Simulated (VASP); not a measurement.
A run of VASP 6.6.1:

File INCAR:

```
SYSTEM = LiSi32
PREC     = Accurate       ! precision mode
ENCUT    = 520            ! plane-wave cutoff, eV
EDIFF    = 1E-6           ! SCF threshold, eV
ISMEAR   = 0              ! smearing method
SIGMA    = 0.02           ! smearing width, eV
LREAL    = Auto         
LASPH    = .TRUE.         ! aspherical terms in the spheres
NELM     = 100            ! most SCF steps
ALGO     = Normal         ! electronic algorithm
ISIF     = 2              ! what is computed and relaxed
LWAVE    = .FALSE.        ! write WAVECAR
LCHARG   = .FALSE.        ! write CHGCAR
NBANDS   = 88             ! bands
NELECT   = 130.0
```

KPOINTS

```
Automatic mesh
0
Gamma
  2 2 2
  0.5 0.5 0.5
```

POSCAR

```
LiSi32
1.0
   -5.4019422872     -5.4019422872      5.4019422872
    5.4019422872     -5.4019422872     -5.4019422872
    5.4019422872      5.4019422872      5.4019422872
Si Li
32 1
Direct
    0.2493945563      0.7496062129      0.7503714932
   -0.0000054610      0.7460446235     -0.0024886419
    0.4918281904      0.4918376315      0.7433354128
    0.2503882730      0.4997933811      0.0007676868
   -0.0000108294      0.5081612046      0.2514967632
    0.7491978412      0.7492038576      0.2490991996
    0.5001978652      0.7505997444      0.5009684214
   -0.0000107369     -0.0000012958      0.7517242473
    0.7496008444      0.2494018685      0.7503712155
    0.4997871796      0.2503954000      0.0007643547
    0.2539525465      0.2539573596      0.2514695507
   -0.0000064792      0.2507982181      0.4998947335
    0.7505937280      0.5002042518      0.5009730493
    0.7460343495     -0.0000006479     -0.0024894749
    0.5081494496     -0.0000013884      0.2514963004
    0.2507922943     -0.0000005554      0.4998995466
    0.2515861754      0.7516730620      0.5023325604
   -0.0000057387      0.7499023101      0.7495948281
    0.5022066797      0.5022138993      0.5019226152
    0.2483151298      0.4999184287      0.7506600931
   -0.0000053684      0.4977899350     -0.0002896181
    0.7387938056      0.7387974154     -0.0100516624
    0.5000760572      0.7484065518      0.2507385174
   -0.0000044428      0.0000018512      0.5015677429
    0.7516675085      0.2515908960      0.5023313571
    0.4999137081      0.2483255890      0.7506584270
    0.2500895841      0.2500952302     -0.0003077597
   -0.0000033321      0.2612021612      0.2511496658
    0.7483961851      0.5000816107      0.2507414793
    0.7498916657     -0.0000000926      0.7495948281
    0.4977810493      0.0000017586     -0.0002898957
    0.2611889252      0.0000001851      0.2511532756
   -0.0000204556      0.0000008330      0.2090603601
```

Potentials or basis: VASP PAW LDA potentials, release 64 (Si, Li_sv).

The run is started by

```bash
$ cat potpaw_LDA.64/Si/POTCAR potpaw_LDA.64/Li_sv/POTCAR > POTCAR
$ mpirun -np 1 vasp_std > vasp.out
```

Hardware: 1 thread of AMD EPYC 9R45 96-Core Processor (Zen 5), with other jobs on the host.

How long does it take, and how much memory?

It took 2.9 min on 1 thread of AMD EPYC 9R45 96-Core Processor (Zen 5) (shared host), peak memory 0.51 GiB. Counts: scf iterations 14, k points 3.
